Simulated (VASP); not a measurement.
# OH2 in VASP: single point with PBE+D3(BJ)

Aim: the single point of OH2 with PBE+D3(BJ).

All numbers are computed with VASP 6.6.1; they aren't measurements. Logs are shortened: lines on timing, memory, paths and dates and some standing lists are left out, and cuts for length are marked.

**1. The cell of the first run**

The cell holds a molecule in a box, 3 atoms: a = 6.650 Å, b = 6.650 Å, c = 24.554 Å, α = 90.00°, β = 90.00°, γ = 90.00°.

**2. Single point, PBE+D3(BJ)**

Contents of INCAR:

```
SYSTEM = H2O
ALGO = Normal ; DIPOL = 0.5 0.5 0.604
EDIFF = 1E-7 ; ENCUT = 520
GGA = PE ; IDIPOL = 3
ISIF = 2 ; ISMEAR = 0
IVDW = 12 ; LASPH = .TRUE.
LCHARG = .FALSE. ; LDIPOL = .TRUE.
LREAL = .FALSE. ; LWAVE = .FALSE.
NBANDS = 11 ; NELM = 60
PREC = Accurate ; SIGMA = 0.1
```

Contents of KPOINTS:

```
k-points
0
G
  3 3 1
  0 0 0
```

Contents of POSCAR:

```
H2O
1.0
    6.6501031496      0.0000000000      0.0000000000
    0.0000000000      6.6501031496      0.0000000000
    0.0000000000      0.0000000000     24.5536773622
O H
1 2
Direct
   -0.0660563149      0.2489515860      0.5934682776
   -0.2161770578      0.2489992235      0.5864369079
   -0.0478723287      0.2493710821      0.6331805020
```

Potentials or basis: VASP PAW PBE potentials, release 64 (O, H).

Launch:

```sh
$ cat potpaw_PBE.64/O/POTCAR potpaw_PBE.64/H/POTCAR > POTCAR
$ mpirun -np 1 vasp_std > vasp.out
```

OUTCAR:

```text
SYSTEM = H2O
   EDIFF = 1E-7
   ENCUT = 520
   GGA = PE
   ISIF = 2
   ISMEAR = 0
   IVDW = 12
   LASPH = .TRUE.
   LREAL = .FALSE.
   NELM = 60
   PREC = Accurate
 IVDW          = 12

 ion  position               nearest neighbor table
   1  0.934  0.249  0.593-   3 0.98   2 1.01
   2  0.784  0.249  0.586-   1 1.01
   3  0.952  0.249  0.633-   1 0.98

  LATTYP: Found a simple tetragonal cell.
 ALAT       =     6.6501031496
 C/A-ratio  =     3.6922250392

  Lattice vectors:

 A1 = (   6.6501031496,   0.0000000000,   0.0000000000)
 A2 = (   0.0000000000,   6.6501031496,   0.0000000000)
 A3 = (   0.0000000000,   0.0000000000,  24.5536773622)

Analysis of symmetry for initial positions (statically):
=====================================================================
 Subroutine PRICEL returns:
 Original cell was already a primitive cell.

 Routine SETGRP: Setting up the symmetry group for a
 simple tetragonal supercell.

 Subroutine GETGRP returns: Found  1 space group operations
 (whereof  1 operations were pure point group operations)
 out of a pool of 16 trial point group operations.

The static configuration has the point symmetry C_1 .

Analysis of symmetry for dynamics (positions and initial velocities):
=====================================================================
 Subroutine PRICEL returns:
 Original cell was already a primitive cell.

 Routine SETGRP: Setting up the symmetry group for a
 simple tetragonal supercell.

 Subroutine GETGRP returns: Found  1 space group operations
 (whereof  1 operations were pure point group operations)
 out of a pool of 16 trial point group operations.

The dynamic configuration has the point symmetry C_1 .

 Subroutine INISYM returns: Found  1 space group operations
 (whereof  1 operations are pure point group operations),
 and found     1 'primitive' translations

----------------------------------------------------------------------------------------

                                     Primitive cell

  volume of cell :    1085.8587

  direct lattice vectors                    reciprocal lattice vectors
     6.650103150  0.000000000  0.000000000     0.150373607  0.000000000  0.000000000
     0.000000000  6.650103150  0.000000000     0.000000000  0.150373607  0.000000000
     0.000000000  0.000000000 24.553677362     0.000000000  0.000000000  0.040727097

  length of vectors
     6.650103150  6.650103150 24.553677362     0.150373607  0.150373607  0.040727097

  position of ions in fractional coordinates (direct lattice)
     0.933943685  0.248951586  0.593468278
     0.783822942  0.248999224  0.586436908
     0.952127671  0.249371082  0.633180502

  ion indices of the primitive-cell ions
   primitive index   ion index
                 1           1
                 2           2
                 3           3

----------------------------------------------------------------------------------------

 KPOINTS: k-points

Automatic generation of k-mesh.
 Grid dimensions read from file:
 generate k-points for:    3    3    1

 Generating k-lattice:

  Cartesian coordinates                     Fractional coordinates (reciprocal lattice)
     0.050124536  0.000000000  0.000000000     0.333333333  0.000000000  0.000000000
     0.000000000  0.050124536  0.000000000     0.000000000  0.333333333  0.000000000
     0.000000000  0.000000000  0.040727097     0.000000000  0.000000000  1.000000000

  Length of vectors
     0.050124536  0.050124536  0.040727097

  Shift w.r.t. Gamma in fractional coordinates (k-lattice)
     0.000000000  0.000000000  0.000000000

 Subroutine IBZKPT returns following result:
 ===========================================

 Found      5 irreducible k-points:

 Following reciprocal coordinates:
            Coordinates               Weight
  0.000000  0.000000  0.000000      1.000000
  0.333333  0.000000  0.000000      2.000000
  0.000000  0.333333  0.000000      2.000000
  0.333333  0.333333  0.000000      2.000000
 -0.333333  0.333333  0.000000      2.000000
   k-points           NKPTS =      5   k-points in BZ     NKDIM =      5   number of bands    NBANDS=     11
   number of dos      NEDOS =    301   number of ions     NIONS =      3
   total plane-waves  NPLWV = 480000
   dimension x,y,z NGX =    50 NGY =   50 NGZ =  192
   dimension x,y,z NGXF=   100 NGYF=  100 NGZF=  384
   ions per type =               1   2
   NGX,Y,Z   is equivalent  to a cutoff of  12.50, 12.50, 13.00 a.u.
   NGXF,Y,Z  is equivalent  to a cutoff of  25.00, 25.00, 26.00 a.u.
 SYSTEM =  H2O
   PREC   = accura    normal or accurate (medium, high low for compatibility)
   ISTART =      0    job   : 0-new  1-cont  2-samecut
   ICHARG =      2    charge: 1-file 2-atom 10-const
   ISPIN  =      1    spin polarized calculation?
   LNONCOLLINEAR =      F non collinear calculations
   LSORBIT =      F    spin-orbit coupling
   LASPH  =      T    aspherical Exc in radial PAW
   ENCUT  =  520.0 eV  38.22 Ry    6.18 a.u.  12.36 12.36 45.65*2*pi/ulx,y,z
   NELM   =     60;   NELMIN=  2; NELMDL= -5     # of ELM steps
   EDIFF  = 0.1E-06   stopping-criterion for ELM
   LREAL  =      F    real-space projection
   EDIFFG = 0.1E-05   stopping-criterion for IOM
   NSW    =      0    number of steps for IOM
   IBRION =     -1    ionic relax: 0-MD 1-quasi-New 2-CG
   NFREE  =      0    steps in history (QN), initial steepest desc. (CG)
   ISIF   =      2    stress and relaxation
   ISYM   =      2    0-nonsym 1-usesym 2-fastsym
   POTIM  = 0.5000    time-step for ionic-motion
   TEBEG  =    0.0;   TEEND  =   0.0 temperature during run
   PSTRESS=    0.0 pullay stress
   NELECT =       8.0000    total number of electrons
   NUPDOWN=      -1.0000    fix difference up-down
   EMIN   =  10.00;   EMAX   =-10.00  energy-range for DOS
   EFERMI =   0.00;   METHOD = LEGACY
   ISMEAR =     0;   SIGMA  =   0.10  broadening in eV -4-tet -1-fermi 0-gaus
   EFERMI_NEDOS =   21; number of points for ismear=-14 and -15
   IALGO  =     38    algorithm
   IMIX   =      4    mixing-type and parameters
     AMIX     =   0.40;   BMIX     =  1.00
     AMIX_MAG =   1.60;   BMIX_MAG =  1.00
  volume/ion in A,a.u.               =     361.95      2442.58
  Fermi-wavevector in a.u.,A,eV,Ry     =   0.318552  0.601976  1.380657  0.101475
  Thomas-Fermi vector in A             =   1.203494
   LORBIT       =      0    0 simple, 1 ext, 2 COOP (PROOUT), +10 PAW based schemes
   GGA     = PE    functional components
   LHFCALC =     F    Hartree Fock is set to
   AEXX    =    0.0000 exact exchange contribution
   IVDW    =    12    specifies the selected vdW correction
   LEPSILON=     F    determine dielectric tensor
   LRPA    =     F    only Hartree local field effects (RPA)
 non-spin polarized calculation
 Gauss-broadening in eV      SIGMA  =   0.10
  energy-cutoff  :      520.00
  volume of cell :     1085.86
 maximum number of plane-waves:     29323
 NGX is ok and might be reduce to    50

 number of electron       7.9999999 magnetization

 dipolmoment           0.000000      0.000000     -0.241955 electrons x Angstroem

 Free energy of the ion-electron system (eV)
  ---------------------------------------------------
  ext. energy  EPLUGINS =         0.00000000
  ---------------------------------------------------
  free energy    TOTEN  =       -14.17878469 eV

  energy without entropy =      -14.17878469  energy(sigma->0) =      -14.17878469

 E-fermi :  -6.5561     XC(G=0):  -0.4860

 val. band max:       -7.0140815786   @ k =   0.3333   0.0000   0.0000
 cond. band min:      -1.3604922787   @ k =   0.0000   0.0000   0.0000
 fundamental gap:      5.6535892999
 Fermi energy:        -6.5560786625

 k-point     1 :       0.0000    0.0000    0.0000
  band No.  band energies     occupation
      1     -24.8484      2.00000
      2     -12.8328      2.00000
      3      -8.9869      2.00000
      4      -7.0146      2.00000
      5      -1.3605      0.00000
      6      -0.2552      0.00000
      7       0.1661      0.00000
      8       0.7615      0.00000
      9       0.8299      0.00000
     10       1.6403      0.00000
     11       1.7691      0.00000

 k-point     2 :       0.3333    0.0000    0.0000
  band No.  band energies     occupation
      1     -24.8483      2.00000
      2     -12.8334      2.00000
      3      -8.9890      2.00000
      4      -7.0141      2.00000
      5      -1.0512      0.00000
      6       0.0938      0.00000
      7       0.3638      0.00000
      8       0.6490      0.00000
      9       1.1604      0.00000
     10       1.1959      0.00000
     11       1.3299      0.00000

 k-point     3 :       0.0000    0.3333    0.0000
  band No.  band energies     occupation
      1     -24.8483      2.00000
      2     -12.8327      2.00000
      3      -8.9867      2.00000
      4      -7.0198      2.00000
      5      -1.1133      0.00000
      6       0.0969      0.00000
      7       0.4976      0.00000
      8       0.6070      0.00000
      9       1.1029      0.00000
     10       1.2018      0.00000
     11       1.3248      0.00000

 k-point     4 :       0.3333    0.3333    0.0000
  band No.  band energies     occupation
      1     -24.8483      2.00000
      2     -12.8333      2.00000
      3      -8.9887      2.00000
      4      -7.0191      2.00000
      5      -0.8189      0.00000
      6       0.4224      0.00000
      7       0.6580      0.00000
      8       0.9105      0.00000
      9       1.0711      0.00000
     10       1.4949      0.00000
     11       1.5796      0.00000

 k-point     5 :      -0.3333    0.3333    0.0000
  band No.  band energies     occupation
      1     -24.8483      2.00000
      2     -12.8333      2.00000
      3      -8.9887      2.00000
      4      -7.0191      2.00000
      5      -0.8190      0.00000
      6       0.4227      0.00000
      7       0.6583      0.00000
      8       0.9100      0.00000
      9       1.0709      0.00000
     10       1.4950      0.00000
     11       1.5796      0.00000

------------------------ aborting loop because EDIFF is reached ----------------------------------------

 vacuum level on the upper side and lower side of the slab       (xc-potential included)        -0.504         0.480

 Edisp (eV)   -0.01059

 E8    (eV) :    -0.0024

  FORCE on cell =-STRESS in cart. coord.  units (eV):
  Direction    XX          YY          ZZ          XY          YZ          ZX
  --------------------------------------------------------------------------------------
  -------------------------------------------------------------------------------------
  Total      -1.86818    -0.03782    -0.65411    -0.00040    -0.00117    -0.62701
  in kB      -2.75649    -0.05581    -0.96513    -0.00059    -0.00173    -0.92515
  external pressure =       -1.26 kB  Pullay stress =        0.00 kB

 VOLUME and BASIS-vectors are now :
 -----------------------------------------------------------------------------
  energy-cutoff  :      520.00
  volume of cell :     1085.86
      direct lattice vectors                 reciprocal lattice vectors
     6.650103150  0.000000000  0.000000000     0.150373607  0.000000000  0.000000000
     0.000000000  6.650103150  0.000000000     0.000000000  0.150373607  0.000000000
     0.000000000  0.000000000 24.553677362     0.000000000  0.000000000  0.040727097

 POSITION                                       TOTAL-FORCE (eV/Angst)
 -----------------------------------------------------------------------------------
      6.21082      1.65555     14.57183        -1.410868      0.000446      0.006870
      5.21250      1.65587     14.39918         1.746204      0.000433      0.520353
      6.33175      1.65834     15.54691        -0.335336     -0.000879     -0.527223
 -----------------------------------------------------------------------------------
    total drift:                                0.000477     -0.000781     -0.000096

  FREE ENERGIE OF THE ION-ELECTRON SYSTEM (eV)
  ---------------------------------------------------
  free  energy   TOTEN  =       -14.1893752321 eV

  energy  without entropy=      -14.1893752320  energy(sigma->0) =      -14.18937523

 vacuum level on the upper side and lower side of the slab        -0.447         0.564
```

Run time: 5.4 min. Hardware: 1 thread of Intel Xeon 8259CL, shared host; peak memory 0.9 GiB.

What came out:

| Item | Value |
| --- | --- |
| Free energy | -14.1894 eV |
| Largest force | 1.822 eV/Å |
| Gap between the frontier levels | 5.65 eV |
| Dispersion energy per atom | -0.004 eV |

Forces on the atoms (eV/Å):
```
O   -1.411  0.000  0.007
H    1.746  0.000  0.520
H   -0.335 -0.001 -0.527
```
